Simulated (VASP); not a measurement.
# DyBe2F2 (Cmmm) in VASP: further runs

DyBe2F2 is run at these levels: PBE; tasks: single point.

All numbers are computed with VASP 6.6.1; they aren't measurements. Logs are shortened: lines on timing, memory, paths and dates and some standing lists are left out, and cuts for length are marked.

### 1 The cell of the first run

The structure is orthorhombic, space group Cmmm (No. 65). The conventional cell has a = 5.313 Å, b = 6.009 Å, c = 4.908 Å, α = 90.00°, β = 90.00°, γ = 90.00°. Dy (site symmetry mmm) has 2 Be at 1.93 Å within 2.6 Å. Within 1.3 Å of Be (site symmetry 2mm) lie 2 F at 0.99 Å. Within 1.4 Å of F (site symmetry mm2) lie 2 Be at 0.99 Å and 1 F at 1.35 Å.

The cell was built from a structure type or drawn by symmetry, and may not be a known phase.

### 2 Single point, PBE

INCAR

```
SYSTEM = DyBe2F2
PREC     = Accurate       ! precision mode
ENCUT    = 600            ! plane-wave cutoff, eV
EDIFF    = 1E-6           ! SCF threshold, eV
ISMEAR   = 0              ! smearing method
SIGMA    = 0.1            ! smearing width, eV
LREAL    = .FALSE.        ! projectors in reciprocal space
LASPH    = .TRUE.         ! aspherical terms in the spheres
NELM     = 200            ! most SCF steps
ALGO     = Normal         ! electronic algorithm
ISIF     = 2              ! what is computed and relaxed
LWAVE    = .FALSE.        ! write WAVECAR
LCHARG   = .TRUE.         ! write CHGCAR
GGA      = PE             ! functional
LELF     = .TRUE.         ! ELF
LVHAR    = .TRUE.       
NBANDS   = 22             ! bands
GGA_COMPAT= .FALSE.      
LMAXMIX  = 6              ! l up to which the mixer works
```

KPOINTS

```
regular mesh
0
G
  4 4 4
  0 0 0
```

POSCAR

```
DyBe2F2
1.0
    2.6566016100     -3.0044265900      0.0000000000
    2.6566016100      3.0044265900      0.0000000000
    0.0000000000      0.0000000000      4.9079055600
Dy Be F
1 2 2
Direct
    0.0000000000      0.0000000000      0.5000000000
    0.6374360600      0.6374360600      0.5000000000
    0.3625639400      0.3625639400      0.5000000000
    0.5000000000      0.5000000000      0.3624891000
    0.5000000000      0.5000000000      0.6375109000
```

Potentials or basis: VASP PAW PBE potentials, release 64 (Dy_3, Be, F), 4f in core.

Launch:

```console
> cat potpaw_PBE.64/Dy_3/POTCAR potpaw_PBE.64/Be/POTCAR potpaw_PBE.64/F/POTCAR > POTCAR
> mpirun -np 1 vasp_std > vasp.out
```

OUTCAR:

```text
SYSTEM = DyBe2F2
   PREC = Accurate
   ENCUT = 600
   EDIFF = 1E-6
   ISMEAR = 0
   LREAL = .FALSE.
   LASPH = .TRUE.
   NELM = 200
   ISIF = 2
   GGA = PE

 ion  position               nearest neighbor table
   1  0.000  0.000  0.500-   2 1.93   3 1.93   4 2.74   5 2.74   4 2.74   5 2.74   3 3.09   3 3.09
                             2 3.09   2 3.09
   2  0.637  0.637  0.500-   4 0.99   5 0.99   3 1.46   1 1.93   1 3.09   1 3.09
   3  0.363  0.363  0.500-   4 0.99   5 0.99   2 1.46   1 1.93   1 3.09   1 3.09
   4  0.500  0.500  0.362-   2 0.99   3 0.99   5 1.35   1 2.74   1 2.74
   5  0.500  0.500  0.638-   2 0.99   3 0.99   4 1.35   1 2.74   1 2.74

 -----------------------------------------------------------------------------
|                                                                             |
|           W    W    AA    RRRRR   N    N  II  N    N   GGGG   !!!           |
|           W    W   A  A   R    R  NN   N  II  NN   N  G    G  !!!           |
|           W    W  A    A  R    R  N N  N  II  N N  N  G       !!!           |
|           W WW W  AAAAAA  RRRRR   N  N N  II  N  N N  G  GGG   !            |
|           WW  WW  A    A  R   R   N   NN  II  N   NN  G    G                |
|           W    W  A    A  R    R  N    N  II  N    N   GGGG   !!!           |
|                                                                             |
|     The distance between some ions is very small. Please check the          |
|     nearest-neighbor list in the OUTCAR file.                               |
|     I HOPE YOU KNOW WHAT YOU ARE DOING!                                     |
|                                                                             |
 -----------------------------------------------------------------------------

  LATTYP: Found a base centered orthorhombic cell.
 ALAT       =     5.3132032200
 B/A-ratio  =     1.1309285437
 C/A-ratio  =     0.9237187732

  Lattice vectors:

 A1 = (   2.6566016100,  -3.0044265900,   0.0000000000)
 A2 = (   2.6566016100,   3.0044265900,   0.0000000000)
 A3 = (   0.0000000000,   0.0000000000,   4.9079055600)

Analysis of symmetry for initial positions (statically):
=====================================================================
 Subroutine PRICEL returns:
 Original cell was already a primitive cell.

 Routine SETGRP: Setting up the symmetry group for a
 base centered orthorhombic supercell.

 Subroutine GETGRP returns: Found  8 space group operations
 (whereof  8 operations were pure point group operations)
 out of a pool of  8 trial point group operations.

The static configuration has the point symmetry D_2h.

Analysis of symmetry for dynamics (positions and initial velocities):
=====================================================================
 Subroutine PRICEL returns:
 Original cell was already a primitive cell.

 Routine SETGRP: Setting up the symmetry group for a
[... 118 lines left out ...]
   PSTRESS=    0.0 pullay stress
   NELECT =      27.0000    total number of electrons
   NUPDOWN=      -1.0000    fix difference up-down
   EMIN   =  10.00;   EMAX   =-10.00  energy-range for DOS
   EFERMI =   0.00;   METHOD = LEGACY
   ISMEAR =     0;   SIGMA  =   0.10  broadening in eV -4-tet -1-fermi 0-gaus
   EFERMI_NEDOS =   21; number of points for ismear=-14 and -15
   IALGO  =     38    algorithm
   IMIX   =      4    mixing-type and parameters
     AMIX     =   0.40;   BMIX     =  1.00
     AMIX_MAG =   1.60;   BMIX_MAG =  1.00
  volume/ion in A,a.u.               =      15.67       105.74
  Fermi-wavevector in a.u.,A,eV,Ry     =   1.147778  2.168986 17.924248  1.317395
  Thomas-Fermi vector in A             =   2.284457
   LORBIT       =      0    0 simple, 1 ext, 2 COOP (PROOUT), +10 PAW based schemes
   GGA     = PE    functional components
   LHFCALC =     F    Hartree Fock is set to
   AEXX    =    0.0000 exact exchange contribution
   IVDW    =     0    specifies the selected vdW correction
   LEPSILON=     F    determine dielectric tensor
   LRPA    =     F    only Hartree local field effects (RPA)
 non-spin polarized calculation
 Gauss-broadening in eV      SIGMA  =   0.10
  energy-cutoff  :      600.00
  volume of cell :       78.35
 maximum number of plane-waves:      2634
   NGX = 17   NGY = 17   NGZ = 19

 number of electron      26.9999996 magnetization

 Free energy of the ion-electron system (eV)
  ---------------------------------------------------
  ext. energy  EPLUGINS =         0.00000000
  ---------------------------------------------------
  free energy    TOTEN  =        23.12648312 eV

  energy without entropy =       23.13941158  energy(sigma->0) =       23.13294735

 E-fermi :   3.1953     XC(G=0):  -8.4727

 val. band max:        3.1559704461   @ k =   0.2500   0.2500   0.5000
 cond. band min:       3.2165033716   @ k =   0.2500   0.0000   0.5000
 fundamental gap:      0.0605329255
 Fermi energy:         3.1952579962

 k-point     1 :       0.0000    0.0000    0.0000
  band No.  band energies     occupation
      1     -33.3196      2.00000
      2     -26.5085      2.00000
      3     -21.0382      2.00000
      4     -20.5442      2.00000
      5     -20.2658      2.00000
      6     -13.0997      2.00000
[... 514 lines left out ...]
     21      10.0731      0.00000
     22      10.6079      0.00000

------------------------ aborting loop because EDIFF is reached ----------------------------------------

  FORCE on cell =-STRESS in cart. coord.  units (eV):
  Direction    XX          YY          ZZ          XY          YZ          ZX
  --------------------------------------------------------------------------------------
  -------------------------------------------------------------------------------------
  Total      127.9962217      1.1998327    127.3934785      0.0000000      0.0000000      0.0000000
  in kB     2617.5411081     24.5367506   2605.2149243      0.0000000      0.0000000      0.0000000
  external PRESSURE =    1749.0975943 kB  Pullay stress =       0.0000000 kB

 VOLUME and BASIS-vectors are now :
 -----------------------------------------------------------------------------
  energy-cutoff  :      600.00
  volume of cell :       78.35
      direct lattice vectors                 reciprocal lattice vectors
     2.656601610 -3.004426590  0.000000000     0.188210381 -0.166421107  0.000000000
     2.656601610  3.004426590  0.000000000     0.188210381  0.166421107  0.000000000
     0.000000000  0.000000000  4.907905560     0.000000000  0.000000000  0.203752902

 POSITION                                       TOTAL-FORCE (eV/Angst)
 -----------------------------------------------------------------------------------
      0.00000      0.00000      2.45395        -0.000000      0.000000      0.000000
      3.38683      0.00000      2.45395        57.785538      0.000000      0.000000
      1.92638      0.00000      2.45395       -57.785538      0.000000      0.000000
      2.65660      0.00000      1.77906        -0.000000      0.000000    -95.741800
      2.65660      0.00000      3.12884        -0.000000      0.000000     95.741800
 -----------------------------------------------------------------------------------
    total drift:                               -0.000000     -0.000000      0.000000

  FREE ENERGIE OF THE ION-ELECTRON SYSTEM (eV)
  ---------------------------------------------------
  free  energy   TOTEN  =        23.1264831171 eV

  energy  without entropy=       23.1394115769  energy(sigma->0) =       23.13294735
```

stdout:

```text
POSCAR found type information on POSCAR DyBeF
 POSCAR found :  3 types and       5 ions
 scaLAPACK will be used
 LDA part: xc-table for (Slater+PW92), standard interpolation
 -----------------------------------------------------------------------------
|                                                                             |
|           W    W    AA    RRRRR   N    N  II  N    N   GGGG   !!!           |
|           W    W   A  A   R    R  NN   N  II  NN   N  G    G  !!!           |
|           W    W  A    A  R    R  N N  N  II  N N  N  G       !!!           |
|           W WW W  AAAAAA  RRRRR   N  N N  II  N  N N  G  GGG   !            |
|           WW  WW  A    A  R   R   N   NN  II  N   NN  G    G                |
|           W    W  A    A  R    R  N    N  II  N    N   GGGG   !!!           |
|                                                                             |
|     The distance between some ions is very small. Please check the          |
|     nearest-neighbor list in the OUTCAR file.                               |
|     I HOPE YOU KNOW WHAT YOU ARE DOING!                                     |
|                                                                             |
 -----------------------------------------------------------------------------

 POSCAR, INCAR and KPOINTS ok, starting setup
 FFT: planning ... GRIDC
 FFT: planning ... GRID_SOFT
 FFT: planning ... GRID
 WAVECAR not read
 entering main loop
```

It took 16 s on 1 thread of Intel Xeon 6975P-C (Granite Rapids), shared host; peak memory 0.22 GiB.

Results:

```
Free energy            : 23.1265 eV
Pressure               : 174.9 GPa
Largest force          : 95.742 eV/Å
Band gap on the k mesh : zero (an odd number of electrons rules out a gap without spin polarisation)
```

Forces on the atoms (eV/Å):
```
Dy    0.000   0.000   0.000
Be   57.786   0.000   0.000
Be  -57.786   0.000   0.000
F     0.000   0.000 -95.742
F     0.000   0.000  95.742
```

Caveat: the k points lie up to 0.39 Å⁻¹ apart, too coarse for converged energies and pressures of a metal; atoms lie so close that the PAW spheres overlap strongly, which falsifies energies and pressures; spin-orbit coupling is left out, which moves the levels of the heavy elements; the 4f electrons are frozen in the core, so they carry no moment and show no levels; an odd number of electrons without spin polarisation forces a metal; a magnetic or distorted state may lie lower; the run has no spin polarisation. Spin polarisation is off, so any magnetic state and its effect on volume and gap are missing.

(Part 1 of 2 ends here.)
